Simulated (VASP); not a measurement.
# Ga4AsP3 (Cm) in VASP: further runs

Runs on Ga4AsP3. Level: PBE. Tasks: single point.

All numbers are computed with VASP 6.6.1; they aren't measurements. Logs are shortened: lines on timing, memory, paths and dates and some standing lists are left out, and cuts for length are marked.

## (1) The cell of the first run

The structure is monoclinic, space group Cm (No. 8). Conventional cell: a = 14.452 Å, b = 3.881 Å, c = 6.717 Å, α = 90.00°, β = 117.68°, γ = 90.00°. P (site symmetry m) has 4 Ga at 2.37 to 2.38 Å within 3.1 Å. Within 3.1 Å of P (site symmetry m) lie 4 Ga at 2.35 to 2.39 Å. P (site symmetry m) has 4 Ga at 2.36 to 2.38 Å within 3.1 Å. Ga (site symmetry m) has 3 P at 2.37 Å and 1 As at 2.42 Å within 3.1 Å. Ga (site symmetry m) has 4 P at 2.38 to 2.39 Å within 3.1 Å. Within 3.1 Å of Ga (site symmetry m) lie 2 P at 2.35 to 2.37 Å and 2 As at 2.41 Å. Ga (site symmetry m) has 3 P at 2.36 to 2.37 Å and 1 As at 2.44 Å within 3.1 Å. Within 3.2 Å of As (site symmetry m) lie 4 Ga at 2.41 to 2.44 Å.

## (2) Single point, PBE

Input file INCAR:

```
PREC     = Accurate       # precision mode
ENCUT    = 520            # plane-wave cutoff, eV
EDIFF    = 1E-6           # SCF threshold, eV
ISMEAR   = -1             # smearing method
SIGMA    = 0.02           # smearing width, eV
LREAL    = F              # projectors in reciprocal space
LASPH    = T              # aspherical terms in the spheres
NELM     = 80             # most SCF steps
ALGO     = Normal         # electronic algorithm
ISIF     = 2              # what is computed and relaxed
LWAVE    = F              # write WAVECAR
LCHARG   = F              # write CHGCAR
GGA      = PE             # functional
NBANDS   = 46             # bands
```

Input file KPOINTS:

```
Automatic mesh
0
Gamma
  8 8 4
```

Input file POSCAR:

```
Ga4AsP3
1.0
    7.2257544934     -1.9405436541      0.0313969901
    7.2257544934      1.9405436541      0.0313969901
   -3.1462701241      0.0000000000      5.9340105434
P Ga As
3 4 1
Direct
    1.0016702205      1.0016702205      0.6682695773
    0.7502354982      0.7502354982      0.0842149523
    0.4987068776      0.4987068776      0.1657744382
    0.1869004892      0.1869004892      0.8592906969
    0.9369205911      0.9369205911      0.2711822958
    0.6838218649      0.6838218649      0.3445340477
    0.4411060486      0.4411060486      0.7736901230
    0.2506384101      0.2506384101      0.5830438690
```

Potentials or basis: VASP PAW PBE potentials, release 64 (P, Ga_d, As).

Started as:

```sh
$ cat potpaw_PBE.64/P/POTCAR potpaw_PBE.64/Ga_d/POTCAR potpaw_PBE.64/As/POTCAR > POTCAR
$ mpirun -np 1 vasp_std > vasp.out
```

OUTCAR:

```text
PREC = Accurate
   ENCUT = 520
   EDIFF = 1E-6
   ISMEAR = -1
   LREAL = F
   LASPH = T
   NELM = 80
   ISIF = 2
   GGA = PE

 ion  position               nearest neighbor table
   1  0.002  0.002  0.668-   7 2.37   7 2.37   4 2.37   5 2.38
   2  0.750  0.750  0.084-   6 2.35   4 2.37   4 2.37   5 2.39
   3  0.499  0.499  0.166-   7 2.36   6 2.37   5 2.38   5 2.38
   4  0.187  0.187  0.859-   2 2.37   2 2.37   1 2.37   8 2.42
   5  0.937  0.937  0.271-   3 2.38   3 2.38   1 2.38   2 2.39
   6  0.684  0.684  0.345-   2 2.35   3 2.37   8 2.41   8 2.41
   7  0.441  0.441  0.774-   3 2.36   1 2.37   1 2.37   8 2.44
   8  0.251  0.251  0.583-   6 2.41   6 2.41   4 2.42   7 2.44

  LATTYP: Found a base centered monoclinic cell.
 ALAT       =    14.4516454108
 B/A-ratio  =     0.2685567766
 C/A-ratio  =     0.4647574088
 COS(beta)  =    -0.4645949810

  Lattice vectors:

 A1 = (   7.2257544934,  -1.9405436541,   0.0313969901)
 A2 = (   7.2257544934,   1.9405436541,   0.0313969901)
 A3 = (  -3.1462701241,   0.0000000000,   5.9340105434)

Analysis of symmetry for initial positions (statically):
=====================================================================
 Subroutine PRICEL returns:
 Original cell was already a primitive cell.

 Routine SETGRP: Setting up the symmetry group for a
 base centered monoclinic supercell.

 Subroutine GETGRP returns: Found  2 space group operations
 (whereof  2 operations were pure point group operations)
 out of a pool of  4 trial point group operations.

The static configuration has the point symmetry C_1h.

Analysis of symmetry for dynamics (positions and initial velocities):
=====================================================================
 Subroutine PRICEL returns:
 Original cell was already a primitive cell.

 Routine SETGRP: Setting up the symmetry group for a
 base centered monoclinic supercell.

 Subroutine GETGRP returns: Found  2 space group operations
 (whereof  2 operations were pure point group operations)
 out of a pool of  4 trial point group operations.

The dynamic configuration has the point symmetry C_1h.

 Subroutine INISYM returns: Found  2 space group operations
 (whereof  2 operations are pure point group operations),
 and found     1 'primitive' translations

----------------------------------------------------------------------------------------

                                     Primitive cell

  volume of cell :     166.7955

  direct lattice vectors                    reciprocal lattice vectors
     7.225754493 -1.940543654  0.031396990     0.069037874 -0.257659754  0.036604552
     7.225754493  1.940543654  0.031396990     0.069037874  0.257659754  0.036604552
    -3.146270124  0.000000000  5.934010543    -0.000730562  0.000000000  0.168132740

  length of vectors
     7.481859625  7.481859625  6.716509274     0.269248343  0.269248343  0.168134328

  position of ions in fractional coordinates (direct lattice)
     0.001670221  0.001670221  0.668269577
     0.750235498  0.750235498  0.084214952
     0.498706878  0.498706878  0.165774438
     0.186900489  0.186900489  0.859290697
     0.936920591  0.936920591  0.271182296
     0.683821865  0.683821865  0.344534048
     0.441106049  0.441106049  0.773690123
     0.250638410  0.250638410  0.583043869

  ion indices of the primitive-cell ions
   primitive index   ion index
                 1           1
                 2           2
                 3           3
                 4           4
                 5           5
                 6           6
                 7           7
                 8           8

----------------------------------------------------------------------------------------

 KPOINTS: Automatic mesh

Automatic generation of k-mesh.
 Grid dimensions read from file:
 generate k-points for:    8    8    4

 Generating k-lattice:

  Cartesian coordinates                     Fractional coordinates (reciprocal lattice)
     0.008629734 -0.032207469  0.004575569     0.125000000  0.000000000  0.000000000
     0.008629734  0.032207469  0.004575569     0.000000000  0.125000000  0.000000000
    -0.000182641  0.000000000  0.042033185     0.000000000  0.000000000  0.250000000

  Length of vectors
     0.033656043  0.033656043  0.042033582

  Shift w.r.t. Gamma in fractional coordinates (k-lattice)
     0.000000000  0.000000000  0.000000000

 Subroutine IBZKPT returns following result:
 ===========================================

 Found     78 irreducible k-points:

 Following reciprocal coordinates:
            Coordinates               Weight
  0.000000  0.000000  0.000000      1.000000
  0.125000  0.000000  0.000000      4.000000
  0.250000  0.000000  0.000000      4.000000
  0.375000 -0.000000  0.000000      4.000000
  0.500000  0.000000  0.000000      2.000000
  0.125000  0.125000  0.000000      2.000000
[... 16 lines left out ...]
  0.125000  0.000000  0.250000      4.000000
  0.250000  0.000000  0.250000      4.000000
 [... further k-points ...]
   k-points           NKPTS =     78   k-points in BZ     NKDIM =     78   number of bands    NBANDS=     46
   number of dos      NEDOS =    301   number of ions     NIONS =      8
   total plane-waves  NPLWV = 156800
   dimension x,y,z NGX =    56 NGY =   56 NGZ =   50
   dimension x,y,z NGXF=   112 NGYF=  112 NGZF=  100
   ions per type =               3   4   1
   NGX,Y,Z   is equivalent  to a cutoff of  12.44, 12.44, 12.38 a.u.
   NGXF,Y,Z  is equivalent  to a cutoff of  24.89, 24.89, 24.75 a.u.
 SYSTEM =  unknown system
   PREC   = accura    normal or accurate (medium, high low for compatibility)
   ISTART =      0    job   : 0-new  1-cont  2-samecut
   ICHARG =      2    charge: 1-file 2-atom 10-const
   ISPIN  =      1    spin polarized calculation?
   LNONCOLLINEAR =      F non collinear calculations
   LSORBIT =      F    spin-orbit coupling
   LASPH  =      T    aspherical Exc in radial PAW
   ENCUT  =  520.0 eV  38.22 Ry    6.18 a.u.  13.91 13.91 12.49*2*pi/ulx,y,z
   NELM   =     80;   NELMIN=  2; NELMDL= -5     # of ELM steps
   EDIFF  = 0.1E-05   stopping-criterion for ELM
   LREAL  =      F    real-space projection
   EDIFFG = 0.1E-04   stopping-criterion for IOM
   NSW    =      0    number of steps for IOM
   IBRION =     -1    ionic relax: 0-MD 1-quasi-New 2-CG
   NFREE  =      0    steps in history (QN), initial steepest desc. (CG)
   ISIF   =      2    stress and relaxation
   ISYM   =      2    0-nonsym 1-usesym 2-fastsym
   POTIM  = 0.5000    time-step for ionic-motion
   TEBEG  =    0.0;   TEEND  =   0.0 temperature during run
   PSTRESS=    0.0 pullay stress
   NELECT =      72.0000    total number of electrons
   NUPDOWN=      -1.0000    fix difference up-down
   EMIN   =  10.00;   EMAX   =-10.00  energy-range for DOS
   EFERMI =   0.00;   METHOD = LEGACY
   ISMEAR =    -1;   SIGMA  =   0.02  broadening in eV -4-tet -1-fermi 0-gaus
   EFERMI_NEDOS =   21; number of points for ismear=-14 and -15
   IALGO  =     38    algorithm
   IMIX   =      4    mixing-type and parameters
     AMIX     =   0.40;   BMIX     =  1.00
     AMIX_MAG =   1.60;   BMIX_MAG =  1.00
  volume/ion in A,a.u.               =      20.85       140.70
  Fermi-wavevector in a.u.,A,eV,Ry     =   1.237250  2.338064 20.827638  1.530788
  Thomas-Fermi vector in A             =   2.371825
   LORBIT       =      0    0 simple, 1 ext, 2 COOP (PROOUT), +10 PAW based schemes
   GGA     = PE    functional components
   LHFCALC =     F    Hartree Fock is set to
   AEXX    =    0.0000 exact exchange contribution
   IVDW    =     0    specifies the selected vdW correction
   LEPSILON=     F    determine dielectric tensor
   LRPA    =     F    only Hartree local field effects (RPA)
 non-spin polarized calculation
  energy-cutoff  :      520.00
  volume of cell :      166.80
 maximum number of plane-waves:      4509
   NGX = 27   NGY = 27   NGZ = 25

 number of electron      72.0000004 magnetization

 Free energy of the ion-electron system (eV)
  ---------------------------------------------------
  ext. energy  EPLUGINS =         0.00000000
  ---------------------------------------------------
  free energy    TOTEN  =       -35.47247784 eV

  energy without entropy =      -35.47247784  energy(sigma->0) =      -35.47247784

 E-fermi :   4.9709     XC(G=0):  -9.7589

 val. band max:        4.5896256156   @ k =   0.0000   0.0000   0.0000
 cond. band min:       5.7221032040   @ k =   0.0000   0.0000   0.0000
 fundamental gap:      1.1324775884
 Fermi energy:         4.9709318043

 k-point     1 :       0.0000    0.0000    0.0000
  band No.  band energies     occupation
      1     -10.3038      2.00000
      2     -10.2805      2.00000
      3     -10.2578      2.00000
      4     -10.2163      2.00000
      5     -10.2016      2.00000
      6     -10.1756      2.00000
[... 38 lines left out ...]
     45       8.5551      0.00000
     46      10.0347      0.00000

 k-point     2 :       0.1250    0.0000    0.0000
  band No.  band energies     occupation
      1     -10.3016      2.00000
      2     -10.2813      2.00000
      3     -10.2590      2.00000
      4     -10.2198      2.00000
      5     -10.1984      2.00000
      6     -10.1743      2.00000
[... 38 lines left out ...]
     45       8.8747      0.00000
     46       9.8999      0.00000

 k-point     3 :       0.2500    0.0000    0.0000
  band No.  band energies     occupation
      1     -10.2989      2.00000
      2     -10.2849      2.00000
      3     -10.2628      2.00000
      4     -10.2296      2.00000
      5     -10.1930      2.00000
      6     -10.1739      2.00000
[... 1018 lines left out ...]
     45       9.1304      0.00000
     46       9.5897      0.00000

 k-point    24 :       0.2500    0.0000    0.2500
  band No.  band energies     occupation
      1     -10.2991      2.00000
      2     -10.2838      2.00000
      3     -10.2606      2.00000
      4     -10.2356      2.00000
      5     -10.1947      2.00000
      6     -10.1749      2.00000
[... 38 lines left out ...]
     45       9.9581      0.00000
     46       9.9961      0.00000

 [... further k-points ...]

------------------------ aborting loop because EDIFF is reached ----------------------------------------

  FORCE on cell =-STRESS in cart. coord.  units (eV):
  Direction    XX          YY          ZZ          XY          YZ          ZX
  --------------------------------------------------------------------------------------
  -------------------------------------------------------------------------------------
  Total        2.6419400      2.6243039      2.6942784      0.0000000      0.0000000     -0.0322637
  in kB       25.3775219     25.2081157     25.8802656      0.0000000      0.0000000     -0.3099136
  external PRESSURE =      25.4886344 kB  Pullay stress =       0.0000000 kB

 VOLUME and BASIS-vectors are now :
 -----------------------------------------------------------------------------
  energy-cutoff  :      520.00
  volume of cell :      166.80
      direct lattice vectors                 reciprocal lattice vectors
     7.225754493 -1.940543654  0.031396990     0.069037874 -0.257659754  0.036604552
     7.225754493  1.940543654  0.031396990     0.069037874  0.257659754  0.036604552
    -3.146270124  0.000000000  5.934010543    -0.000730562  0.000000000  0.168132740

 POSITION                                       TOTAL-FORCE (eV/Angst)
 -----------------------------------------------------------------------------------
     -2.07842      0.00000      3.96562         0.000307      0.000000     -0.007389
     10.57707      0.00000      0.54684         0.009193      0.000000     -0.000551
      6.68550      0.00000      1.01502        -0.015432      0.000000     -0.000404
     -0.00257      0.00000      5.11078        -0.041313      0.000000      0.044479
     12.68670      0.00000      1.66803        -0.000883      0.000000      0.000873
      8.79826      0.00000      2.08741        -0.014397      0.000000     -0.077375
      3.94041      0.00000      4.61878         0.055585      0.000000      0.026916
      1.78769      0.00000      3.47553         0.006939      0.000000      0.013453
 -----------------------------------------------------------------------------------
    total drift:                                0.000233      0.000000     -0.001664

  FREE ENERGIE OF THE ION-ELECTRON SYSTEM (eV)
  ---------------------------------------------------
  free  energy   TOTEN  =       -35.4724778441 eV

  energy  without entropy=      -35.4724778441  energy(sigma->0) =      -35.47247784
```

It took 27 min on 1 thread of Intel Xeon Platinum 8259CL at 2.50GHz (Skylake/Cascade Lake), shared host; peak memory 0.71 GiB.

Results:

```yaml
Free_energy: -35.4725 eV
Pressure: 2.5 GPa
Largest_force: 0.079 eV/Å
Band_gap_on_the_k_mesh: 1.13 eV, direct
```

Forces on the atoms (eV/Å):
```
P    0.000  0.000 -0.007
P    0.009  0.000 -0.001
P   -0.015  0.000  0.000
Ga  -0.041  0.000  0.044
Ga  -0.001  0.000  0.001
Ga  -0.014  0.000 -0.077
Ga   0.056  0.000  0.027
As   0.007  0.000  0.013
```

[end of part 1 of 2]
